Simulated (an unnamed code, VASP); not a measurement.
H6C3O in VASP and in the unnamed code

```xyz
10
Lattice="14.0000 0.0000 0.0000 0.0000 12.0000 0.0000 0.0000 0.0000 12.0000" Properties=species:S:1:pos:R:3 pbc="T T T"
C     5.7622    5.8900    5.2810
C     6.9916    6.0017    6.1607
C     8.3243    6.1114    5.4470
O     6.9127    6.0030    7.3775
H     5.8392    5.0078    4.6283
H     5.6884    6.7634    4.6163
H     4.8610    5.8168    5.8973
H     9.1383    6.1862    6.1745
H     8.4833    5.2365    4.7994
H     8.3324    6.9922    4.7879
```

Alike in both runs: functional PBE; k mesh 1 × 1 × 1; no spin polarisation.

The unnamed code relaxed the structure, and its values are those at the end. VASP's run is a single point on that final structure, the one shown.

```csv
,VASP,unnamed code
version,VASP 6.6.1,unnamed code
potentials or method,"VASP PAW PBE potentials, release 64 (C, O, H)","scalar-relativistic, plane waves, PAW"
plane-wave cutoff (eV),520,420
occupations,"gaussian, width 0.01 eV",fixed
valence electrons in the cell,24,24
```

```csv
,VASP,unnamed code,unnamed code less VASP
rms of the force components (eV/Å),0.125,0.000,-0.1247
```

One of these differences is far larger than is usual between the two programs; its cause wasn't traced.

Noted on VASP's run: the standard files for N, O and F lose accuracy on very short bonds.

Cost of the runs:

|  | VASP | unnamed code |
| --- | --- | --- |
| wall time | not given | 6.1 s |
| run on | 1 core | 8 threads |
| processor | Intel Xeon 8259CL | Arm Neoverse V1 |
| launch command | `mpirun -np 1 vasp_gam > vasp.out` | `dft run input.yaml --threads 8 --pin off --max-ram 16384MiB --backend cpu --events-out ev --progress --plain --runs-dir out` |

Each time is that of a single run on a host shared with other jobs, which can slow it. The unnamed code's time covers its whole relaxation, of 6 steps. The unnamed code was a development build.
